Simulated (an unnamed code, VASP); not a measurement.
# Two plane-wave programs on SnSe2

The input INCAR:

```
SYSTEM = SnSe2
PREC     = Accurate       ! precision mode
ENCUT    = 500            ! plane-wave cutoff, eV
EDIFF    = 1E-6           ! SCF threshold, eV
ISMEAR   = 0              ! smearing method
SIGMA    = 0.03           ! smearing width, eV
LREAL    = .False.        ! projectors in reciprocal space
LASPH    = .True.         ! aspherical terms in the spheres
NELM     = 120            ! most SCF steps
ALGO     = Normal         ! electronic algorithm
ISIF     = 2              ! what is computed and relaxed
LWAVE    = .False.        ! write WAVECAR
LCHARG   = .False.        ! write CHGCAR
GGA      = PE             ! functional
IVDW     = 12             ! dispersion correction
NBANDS   = 20             ! bands
GGA_COMPAT= .False.
```

KPOINTS

```
Automatic mesh
0
Gamma
  12 12 6
  0 0 0
```

File POSCAR:

```
SnSe2
1.0
    3.6480000000      0.0000000000      0.0000000000
   -1.8240000000      3.1592606730      0.0000000000
    0.0000000000      0.0000000000      6.6590000000
Sn Se
1 2
Direct
    0.0000000000      0.0000000000      0.0000000000
    0.3333333333      0.6666666667      0.2651331237
    0.6666666667      0.3333333333      0.7348668763
```

Input for the unnamed code:

```yaml
crystal:
  lattice:
    - [3.648, 0.0, 0.0]
    - [-1.824, 3.159260673, 0.0]
    - [0.0, 0.0, 6.659]
  atoms:
    - { symbol: Sn, position: [0.0, 0.0, 0.0] }
    - { symbol: Se, position: [0.3333333333, 0.6666666667, 0.2651331237] }
    - { symbol: Se, position: [0.6666666667, 0.3333333333, 0.7348668763] }
basis:
  ecutwfc: 420
kpoints:
  mp_grid: { grid: [12, 12, 6] }
hamiltonian:
  xc: pbe
  dispersion: d3bj
scf:
  occupations: { method: gaussian, width: 0.03 }
output:
  forces: true
  stress: true
  eigenvalues: true
```

Alike in both runs: task single point; functional PBE; dispersion D3(BJ); k mesh 12 × 12 × 6; occupations gaussian, width 0.03 eV; no spin polarisation.

|  | VASP | unnamed code |
| --- | --- | --- |
| version | VASP 6.6.1 | unnamed code |
| potentials or method | VASP PAW PBE potentials, release 64 (Sn_d, Se) | scalar-relativistic, plane waves, PAW |
| plane-wave cutoff (eV) | 500 | 420 |
| valence electrons in the cell | 26 | 46 |

|  | VASP | unnamed code | unnamed code less VASP |
| --- | --- | --- | --- |
| gap on the k mesh at the Fermi level (eV) | none | none | - |
| pressure (GPa) | 0.2 | 0.1 | -0.07 |
| traceless stress, the component that is largest in VASP (GPa) | -7.91 | -7.94 | -0.034 |
| rms of the force components (eV/Å) | 0.410 | 0.417 | +0.0068 |

Atom by atom the forces differ by 0.007 eV/Å (rms over components). A gap of «none» marks a metal or a gap that the smearing closes. VASP's potentials hold 26 valence electrons a cell and the unnamed code's 46, so a difference there can come from the potentials and not from the codes.

How long it took:

|  | unnamed code | VASP |
| --- | --- | --- |
| wall time | 6.5 s | not given |
| run on | 1 thread | 1 core |
| processor | Intel Xeon 6975P-C (Granite Rapids) | Intel Xeon 6975P-C (Granite Rapids) |
| launch command | `dft run input.yaml --threads 1 --pin off --max-ram 2048MiB --backend cpu --events-out ev --progress --plain --runs-dir out` | `mpirun -np 1 vasp_std > vasp.out` |

Each time is that of a single run on a host shared with other jobs, which can slow it. A time includes anything else that the run computed. The unnamed code was a development build. These times show the scale of the cost.
